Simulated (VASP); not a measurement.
Write the native input for VASP 6.6.1 that does the following.

```yaml
Task: single point
Functional: PBE
Potentials_or_basis: VASP PAW PBE potentials, release 64 (Pb_d, Te)
Cutoff: 520 eV
k_mesh: 10 × 10 × 8
Occupations: gaussian, width 0.05 eV
Spin: no spin polarisation
Dipole_correction: no
Further_INCAR_settings: ALGO = Normal; EDIFF = 1e-06; NBANDS = 17
```

The structure of TePb lies in POSCAR:

```
TePb
1.0
    4.5038018960     -0.0184950319      0.0333076866
   -2.2679181155      3.8085734518     -0.0056885770
    0.0313136684      0.0119035919      4.2109872507
Pb Te
1 1
Direct
   -0.0164811895     -0.0157441687     -0.0048223969
    0.6831478561      0.3490775020      0.5048223969
```

This cell differs from its parent crystal: atoms moved at random and the cell strained at random.

The input as run:

INCAR

```
  PREC = Accurate
  ENCUT = 520
  EDIFF = 1E-6
  ISMEAR = 0
  SIGMA = 0.05
  LREAL = F
  LASPH = T
  NELM = 60
  ALGO = Normal
  ISIF = 2
  LWAVE = F
  LCHARG = F
  GGA = PE
  NBANDS = 17
```

KPOINTS

```
regular mesh
0
Gamma
  10 10 8
```

Potentials or basis: VASP PAW PBE potentials, release 64 (Pb_d, Te).

Run with:

```bash
$ cat potpaw_PBE.64/Pb_d/POTCAR potpaw_PBE.64/Te/POTCAR > POTCAR
$ mpirun -np 1 vasp_std > vasp.out
```

Results of the run:

The pressure is 0.1 GPa, the largest force is 0.272 eV/Å and the band gap on the k mesh is zero (bands 10 and 11 overlap by 0.54 eV).

Caveat: the cell differs from its parent crystal (atoms moved at random and the cell strained at random); semilocal functionals underestimate gaps, and a narrow one can read as zero; spin-orbit coupling is left out, which moves the levels of the heavy elements.

Run time: 3.3 min on 1 thread of Intel(R) Xeon(R) 6975P-C (Granite Rapids) (shared host), peak memory 0.59 GiB.
